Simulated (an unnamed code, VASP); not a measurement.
## Two plane-wave programs on Hf2CO2

```
O Hf C
1.0
     3.25299    0.00000    0.00000
    -1.62649    2.81717    0.00000
     0.00000    0.00000   26.18000
O Hf C
2 2 1
Cartesian
  0.0000 1.8781 14.0011
  1.6265 0.9391 18.6022
  1.6265 0.9391 14.9227
  0.0000 1.8781 17.6779
  0.0000 0.0000 16.3004
```

Alike in both runs: task single point; functional r2SCAN; k mesh 12 × 12 × 1; occupations gaussian, width 0.04 eV; no spin polarisation.

```csv
,VASP,unnamed code
version,VASP 6.6.1,unnamed code
potentials or method,"VASP PAW PBE potentials, release 64 (O, Hf_pv, C)","scalar-relativistic, plane waves, PAW"
plane-wave cutoff (eV),580,500
valence electrons in the cell,36,68
```

The unnamed code gave:

```
gap on the k mesh at the Fermi level (eV) : 1.26
least direct gap on the mesh (eV)         : 2.48
rms of the force components (eV/Å)        : 0.015
```

Task: What did VASP give for the same quantities?

Result: gap on the k mesh at the Fermi level (eV): 1.30; least direct gap on the mesh (eV): 2.51; rms of the force components (eV/Å): 0.067.

VASP's potentials were made for PBE, not for r2SCAN. The functional is the same, so the differences come from potentials, cutoffs and numerics. VASP's potentials hold 36 valence electrons a cell and the unnamed code's 68, so a difference there can come from the potentials and not from the codes. The unnamed code's warnings: xc potential rough in thin density.

Spin-orbit coupling is off throughout.

Cost of the runs:

|  | VASP | unnamed code |
| --- | --- | --- |
| wall time | not given | 20 s |
| run on | 1 core | 2 threads |
| processor | Intel Xeon 8481C | Intel Xeon Platinum 8488C (Sapphire Rapids) |
| launch command | `mpirun -np 1 vasp_std > vasp.out` | `dft run input.yaml --threads 2 --pin off --max-ram 5120MiB --backend cpu --events-out ev --progress --plain --runs-dir out` |

Each run was timed once on a host shared with other jobs, which can slow it. A run may also have computed things that aren't shown. The unnamed code was a development build. These times show the scale of the cost.
